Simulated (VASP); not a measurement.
Here is a VASP 6.6.1 calculation.

Contents of INCAR:

```
PREC = Accurate
ENCUT = 520
EDIFF = 1E-6
ISMEAR = -1
SIGMA = 0.1
LREAL = False
LASPH = True
NELM = 100
ALGO = Normal
ISIF = 2
LWAVE = False
LCHARG = False
LDIPOL = True
IDIPOL = 3
DIPOL = 0.5 0.5 0.500
GGA = CA
IBRION = 2
NSW = 60
EDIFFG = -0.01
```

Contents of KPOINTS:

```
Automatic mesh
0
Gamma
  13 13 1
```

The input POSCAR:

```
Cu
1.0
    2.4876687211      0.0000000000      0.0000000000
    0.0000000000      2.4876687211      0.0000000000
    0.0000000000      0.0000000000     23.0362000000
Cu
5
Direct
    0.0000000000      0.0000000000      0.3472797232
    0.5000000000      0.5000000000      0.4236398614
    0.0000000000      0.0000000000      0.5000000000
    0.5000000000      0.5000000000      0.5763601386
    0.0000000000      0.0000000000      0.6527202768
```

Potentials or basis: VASP PAW LDA potentials, release 64 (Cu).

Run with:

```sh
$ cat potpaw_LDA.64/Cu/POTCAR > POTCAR
$ mpirun -np 1 vasp_std > vasp.out
```

**Question.** What does it give for the band gap on the k mesh?

**Answer.** Zero (an odd number of electrons rules out a gap without spin polarisation).

**Question.** What does it give for the energy gained by relaxing?

**Answer.** 2.3 meV/atom.

Step by step:
```tsv
step	energy change (eV)	largest force (eV/Å)	pressure (GPa)
1	0.0000	0.2762	-1.61
2	-0.0088	0.1183	-1.42
3	-0.0111	0.0288	-1.33
4	-0.0111	0.0316	-1.30
5	-0.0112	0.0267	-1.28
6	-0.0115	0.0158	-1.20
7	-0.0117	0.0079	-1.05
```

The LDA relaxation behind this (5 atoms in its input) took 11 min (wall time) on one MPI rank of Intel Xeon 8481C. The host was shared, so the time is rough.
